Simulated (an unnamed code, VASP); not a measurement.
**InSe in VASP and in the unnamed code**

INCAR

```
ALGO     = Normal         # electronic algorithm
DIPOL    = 0.5 0.5 0.406
EDIFF    = 1E-6           # SCF threshold, eV
ENCUT    = 520            # plane-wave cutoff, eV
GGA      = PE             # functional
IDIPOL   = 3            
ISIF     = 2              # what is computed and relaxed
ISMEAR   = 0              # smearing method
IVDW     = 12             # dispersion correction
LASPH    = T              # aspherical terms in the spheres
LCHARG   = T              # write CHGCAR
LDIPOL   = T            
LELF     = T              # ELF
LREAL    = F              # projectors in reciprocal space
LVACPOTAV= T            
LVHAR    = T            
LWAVE    = F              # write WAVECAR
NBANDS   = 48             # bands
NELM     = 80             # most SCF steps
PREC     = Accurate       # precision mode
SIGMA    = 0.05           # smearing width, eV
```

File KPOINTS:

```
k-points
0
Gamma
  9 9 1
```

File POSCAR:

```
InSe
1.0
    4.0266104108      0.0000000000      0.0000000000
   -2.0133052054      3.4871469069      0.0000000000
    0.0000000000      0.0000000000     28.2707105452
Se In
4 4
Direct
    0.0000000000      0.0000000000      0.1591753413
    0.0000000000      0.0000000000      0.3496677332
    0.0000000000      0.4444444444      0.4614441951
    0.0000000000      0.4444444444      0.6519365870
    0.6666666667      0.3333333333      0.2049979888
    0.6666666667      0.3333333333      0.3038451603
    0.6666666667      0.7777777778      0.5072668426
    0.6666666667      0.7777777778      0.6061140141
```

Input for the unnamed code:

```yaml
crystal:
  lattice:
    - [4.0266104108, 0.0, 0.0]
    - [-2.0133052054, 3.4871469069, 0.0]
    - [0.0, 0.0, 28.2707105452]
  atoms:
    - { symbol: Se, position: [0.0, 0.0, 0.1591753413] }
    - { symbol: In, position: [0.6666666667, 0.3333333333, 0.2049979888] }
    - { symbol: In, position: [0.6666666667, 0.3333333333, 0.3038451603] }
    - { symbol: Se, position: [0.0, 0.0, 0.3496677332] }
    - { symbol: Se, position: [0.0, 0.4444444444, 0.4614441951] }
    - { symbol: In, position: [0.6666666667, 0.7777777778, 0.5072668426] }
    - { symbol: In, position: [0.6666666667, 0.7777777778, 0.6061140141] }
    - { symbol: Se, position: [0.0, 0.4444444444, 0.651936587] }
basis:
  ecutwfc: 420
kpoints:
  mp_grid: { grid: [9, 9, 1] }
hamiltonian:
  xc: pbe
  pseudopotentials: { kind: paw, paw: { folder: soft_1 } }
  dispersion: d3bj
scf:
  occupations: { method: gaussian, width: 0.05 }
output:
  forces: true
  eigenvalues: true
efield:
  axis: 3
  dipole_correction: true
  ramp_width: 0.04
```

Alike in both runs: task single point; functional PBE; dispersion D3(BJ); k mesh 9 × 9 × 1; occupations gaussian, width 0.05 eV; no spin polarisation.

```csv
,VASP,unnamed code
version,VASP 6.6.1,unnamed code
potentials or method,"VASP PAW PBE potentials, release 64 (Se, In_d)","scalar-relativistic, plane waves, PAW"
plane-wave cutoff (eV),520,420
valence electrons in the cell,76,116
```

```csv
,VASP,unnamed code,unnamed code less VASP
gap on the k mesh at the Fermi level (eV),1.08,1.10,+0.011
least direct gap on the mesh (eV),1.14,1.15,+0.010
rms of the force components (eV/Å),0.013,0.015,+0.0012
```

VASP's potentials hold 76 valence electrons a cell and the unnamed code's 116, so a difference there can come from the potentials and not from the codes.

Run times:

|  | VASP | unnamed code |
| --- | --- | --- |
| wall time | not given | 67 s |
| run on | 1 core | 4 threads |
| processor | AMD EPYC 7R13 (Zen 3) | Arm Neoverse N1 |
| launch command | `mpirun -np 1 vasp_std > vasp.out` | `dft run input.yaml --threads 4 --pin off --max-ram 12288MiB --backend cpu --events-out ev --progress --plain --runs-dir out` |

Each run was timed once on a shared host, so it is rough. A time includes anything else that the run computed. The unnamed code was a development build.
